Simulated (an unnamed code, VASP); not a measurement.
One calculation of Si3N4, two programs

Contents of POSCAR:

```
Si3N4
1.0
    7.7523295384      0.0000000000      0.0000000000
   -3.8761647692      6.7137143188      0.0000000000
    0.0000000000      0.0000000000      5.6193093832
Si N
12 16
Direct
    0.0820409081      0.5695713112      0.1963076213
    0.4875304031      0.9179590919      0.1963076213
    0.9137212673      0.1671593706      0.9884820890
    0.5695713112      0.0820409081      0.6963076213
    0.0862787327      0.2534381033      0.4884820890
    0.1671593706      0.9137212673      0.4884820890
    0.4304286888      0.5124695969      0.1963076213
    0.7465618967      0.8328406294      0.4884820890
    0.9179590919      0.4875304031      0.6963076213
    0.5124695969      0.4304286888      0.6963076213
    0.8328406294      0.7465618967      0.9884820890
    0.2534381033      0.0862787327      0.9884820890
    0.3446659961      0.3902117556      0.4690321716
    0.0455457595      0.6553340039      0.4690321716
    0.3902117556      0.3446659961      0.9690321716
    0.6097882444      0.9544542405      0.4690321716
    0.0000000000      0.0000000000      0.9891472496
    0.9965865239      0.3148100526      0.7349236956
    0.0000000000      0.0000000000      0.4891472496
    0.6666666667      0.3333333333      0.6407436978
    0.6817764713      0.6851899474      0.2349236956
    0.6553340039      0.0455457595      0.9690321716
    0.9544542405      0.6097882444      0.9690321716
    0.3333333333      0.6666666667      0.1407436978
    0.0034134761      0.3182235287      0.2349236956
    0.3182235287      0.0034134761      0.7349236956
    0.6851899474      0.6817764713      0.7349236956
    0.3148100526      0.9965865239      0.2349236956
```

INCAR.step1

```
SYSTEM = Si3N4
PREC = Accurate
ENCUT = 520
ISMEAR = 0
SIGMA = 0.01
LREAL = Auto
LASPH = .True.
NELM = 80
NBANDS = 84
GGA = PE
ALGO = Normal
EDIFF = 1E-4
LWAVE = .True.
LCHARG = .False.
```

INCAR.step2

```
SYSTEM = Si3N4
PREC = Accurate
ENCUT = 520
EDIFF = 1E-6
ISMEAR = 0
SIGMA = 0.01
LREAL = Auto
LASPH = .True.
NELM = 80
ALGO = Normal
ISIF = 2
LWAVE = .False.
LCHARG = .False.
METAGGA = R2SCAN
LMIXTAU = .True.
NBANDS = 84
ISTART = 1
```

Contents of KPOINTS:

```
Automatic mesh
0
Gamma
  6 6 4
  0 0 0
```

Input for the unnamed code:

```yaml
crystal:
  lattice:
    - [7.7523295384, 0.0, 0.0]
    - [-3.8761647692, 6.7137143188, 0.0]
    - [0.0, 0.0, 5.6193093832]
  atoms:
    - { symbol: Si, position: [0.0820409081, 0.5695713112, 0.1963076213] }
    - { symbol: Si, position: [0.4875304031, 0.9179590919, 0.1963076213] }
    - { symbol: Si, position: [0.9137212673, 0.1671593706, 0.988482089] }
    - { symbol: Si, position: [0.5695713112, 0.0820409081, 0.6963076213] }
    - { symbol: Si, position: [0.0862787327, 0.2534381033, 0.488482089] }
    - { symbol: Si, position: [0.1671593706, 0.9137212673, 0.488482089] }
    - { symbol: Si, position: [0.4304286888, 0.5124695969, 0.1963076213] }
    - { symbol: Si, position: [0.7465618967, 0.8328406294, 0.488482089] }
    - { symbol: Si, position: [0.9179590919, 0.4875304031, 0.6963076213] }
    - { symbol: Si, position: [0.5124695969, 0.4304286888, 0.6963076213] }
    - { symbol: Si, position: [0.8328406294, 0.7465618967, 0.988482089] }
    - { symbol: Si, position: [0.2534381033, 0.0862787327, 0.988482089] }
    - { symbol: "N", position: [0.3446659961, 0.3902117556, 0.4690321716] }
    - { symbol: "N", position: [0.0455457595, 0.6553340039, 0.4690321716] }
    - { symbol: "N", position: [0.3902117556, 0.3446659961, 0.9690321716] }
    - { symbol: "N", position: [0.6097882444, 0.9544542405, 0.4690321716] }
    - { symbol: "N", position: [0.0, 0.0, 0.9891472496] }
    - { symbol: "N", position: [0.9965865239, 0.3148100526, 0.7349236956] }
    - { symbol: "N", position: [0.0, 0.0, 0.4891472496] }
    - { symbol: "N", position: [0.6666666667, 0.3333333333, 0.6407436978] }
    - { symbol: "N", position: [0.6817764713, 0.6851899474, 0.2349236956] }
    - { symbol: "N", position: [0.6553340039, 0.0455457595, 0.9690321716] }
    - { symbol: "N", position: [0.9544542405, 0.6097882444, 0.9690321716] }
    - { symbol: "N", position: [0.3333333333, 0.6666666667, 0.1407436978] }
    - { symbol: "N", position: [0.0034134761, 0.3182235287, 0.2349236956] }
    - { symbol: "N", position: [0.3182235287, 0.0034134761, 0.7349236956] }
    - { symbol: "N", position: [0.6851899474, 0.6817764713, 0.7349236956] }
    - { symbol: "N", position: [0.3148100526, 0.9965865239, 0.2349236956] }
kpoints:
  mp_grid: { grid: [6, 6, 4] }
  band_path:
    path:
      - [0.0, 0.0, 0.0]
      - [0.5, 0.0, 0.0]
      - [0.3333333333, 0.3333333333, 0.0]
      - [0.0, 0.0, 0.5]
      - [0.5, 0.0, 0.5]
      - [0.3333333333, 0.3333333333, 0.5]
      - [0.3125, 0.338542, 0.0]
    npoints: 1
hamiltonian:
  xc: r2scan
scf:
  occupations: { method: fixed }
  n_extra_bands: 11
output:
  forces: true
  stress: true
  eigenvalues: true
```

Alike in both runs: task single point; functional r2SCAN; k mesh 6 × 6 × 4; no spin polarisation.

```csv
,VASP,unnamed code
version,VASP 6.6.1,unnamed code
potentials or method,"VASP PAW PBE potentials, release 64 (Si, N)","plane waves, PAW"
plane-wave cutoff (eV),520,500
occupations,"gaussian, width 0.01 eV",fixed
valence electrons in the cell,128,128
```

The unnamed code gave:

```
gap on the k mesh at the Fermi level (eV) : 5.34
pressure (GPa)                            : 0.0
rms of the force components (eV/Å)        : 0.000
```

**Question.** What did VASP give for the same quantities?

**Answer.** gap on the k mesh at the Fermi level (eV): 5.34; pressure (GPa): -0.2; rms of the force components (eV/Å): 0.004.

VASP's potentials were made for PBE, not for r2SCAN. Atom by atom the forces differ by 0.004 eV/Å (rms over components).

Cost of the runs:

- unnamed code: 8.1 s of wall time on 1 NVIDIA H100 GPU, with 4 threads of an AMD EPYC 7R13 (Zen 3).

Each run was timed once on a host shared with other jobs, which can slow it. A run may also have computed things that aren't shown. The unnamed code was a development build.
